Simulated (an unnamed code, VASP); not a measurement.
**Two plane-wave programs on TaW**

Contents of INCAR:

```
PREC = Accurate ; ENCUT = 500
EDIFF = 1E-7 ; ISMEAR = 0
SIGMA = 0.1 ; LREAL = False
LASPH = True ; NELM = 120
ALGO = Normal ; ISIF = 3
LWAVE = False ; LCHARG = False
GGA = PE ; IBRION = 2
NSW = 100 ; EDIFFG = -0.01
GGA_COMPAT = False ; NELMIN = 4
```

File KPOINTS:

```
Automatic mesh
0
Gamma
  18 18 18
```

File POSCAR:

```
TaW
1.0
    0.0000000000      2.6910930857      2.6910930857
    2.6910930857      0.0000000000      2.6910930857
    2.6910930857      2.6910930857      0.0000000000
Ta W
1 1
Direct
    0.5000000000      0.5000000000      0.5000000000
    0.0000000000      0.0000000000      0.0000000000
```

Input for the unnamed code:

```yaml
crystal:
  lattice:
    - [0.0, 2.6910930857, 2.6910930857]
    - [2.6910930857, 0.0, 2.6910930857]
    - [2.6910930857, 2.6910930857, 0.0]
  atoms:
    - { symbol: Ta, position: [0.5, 0.5, 0.5] }
    - { symbol: W, position: [0.0, 0.0, 0.0] }
basis:
  ecutwfc: 420
kpoints:
  mp_grid: { grid: [18, 18, 18] }
hamiltonian:
  xc: pbe
scf:
  occupations: { method: gaussian, width: 0.1 }
output:
  forces: true
  stress: true
  eigenvalues: true
  write_density: true
  write_potential: true
  elf: true
  volumetric_format: npy
relax:
  adjacent_minimum: "off"
  f_tol: 0.01
  max_steps: 80
  cell: { stress_tol: 0.05 }
```

Alike in both runs: task relaxation of cell and atoms; functional PBE; k mesh 18 × 18 × 18; occupations gaussian, width 0.1 eV; no spin polarisation.

|  | VASP | unnamed code |
| --- | --- | --- |
| version | VASP 6.6.1 | unnamed code |
| potentials or method | VASP PAW PBE potentials, release 64 (Ta_pv, W_sv) | scalar-relativistic, plane waves, PAW |
| plane-wave cutoff (eV) | 500 | 420 |
| valence electrons in the cell | 25 | 27 |

```tsv
	VASP	unnamed code	unnamed code less VASP
gap on the k mesh at the Fermi level, each at its own relaxed structure (eV)	none	none	-
relaxed volume (Å³/atom)	19.44	19.42	-0.028
relaxed length of the cell vector where the two differ most in proportion (Å)	3.803	3.801	-0.0018
```

A gap of «none» marks a metal or a gap that the smearing closes. VASP's potentials hold 25 valence electrons a cell and the unnamed code's 27, so a difference there can come from the potentials and not from the codes.

Spin-orbit coupling is off throughout.

Run times:

- unnamed code: 32 s of wall time on 1 thread of an Arm Neoverse V2, started by `dft run input.yaml --threads 1 --pin off --max-ram 2560MiB --backend cpu --events-out ev --progress --plain --runs-dir out`.

Each run was timed once on a shared host, so it is rough. The unnamed code's time covers its whole relaxation, of 4 steps. The unnamed code was a development build. These times show the scale of the cost.
